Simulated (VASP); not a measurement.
Crystal: Ti.

```
CELL_PARAMETERS angstrom
2.95000 0.00000 0.00000
-1.47500 2.55477 0.00000
0.00000 0.00000 4.68000
ATOMIC_POSITIONS crystal
Ti 0.33333 0.66667 0.25000
Ti 0.66667 0.33333 0.75000
```

* Program: VASP 6.6.1
* Task: relaxation of cell and atoms
* Functional: PBEsol
* Potentials or basis: VASP PAW PBE potentials, release 64 (Ti_sv)
* Cutoff: 500 eV
* k mesh: 8 × 8 × 5
* Occupations: methfessel-paxton, width 0.05 eV
* Spin: no spin polarisation

At the start: pressure -5.9 GPa; volume 17.64 Å³/atom.

**Question.** How do energy, volume and symmetry change on relaxing?

**Answer.** Over 4 steps the energy falls by 18.0 meV/atom and the volume is 16.69 Å³/atom (-5.4 %); space group P6_3/mmc (No. 194, to 0.1 Å) before and after.

Step by step:
```csv
step,energy change (eV),largest force (eV/Å),pressure (GPa),volume (Å³)
1,0.0000,0.0000,-5.89,35.27
2,-0.0145,0.0000,5.27,32.07
3,-0.0359,0.0000,-0.03,33.41
4,-0.0359,0.0000,0.10,33.37
```

Final structure:
```
CELL_PARAMETERS angstrom
2.89748 0.00000 0.00000
-1.44874 2.50929 0.00000
0.00000 0.00000 4.59035
ATOMIC_POSITIONS crystal
Ti 0.33333 0.66667 0.25000
Ti 0.66667 0.33333 0.75000
```

Caveat: the PAW data sets were made with another functional, which shifts forces and pressure a little.

Cost: the PBEsol cell relaxation behind this (2 atoms in its input) took 80 s of wall time on one MPI rank of Intel Xeon 8481C. Command: `mpirun -np 1 vasp_std > vasp.out`. The host was shared with other jobs, which can slow a run.
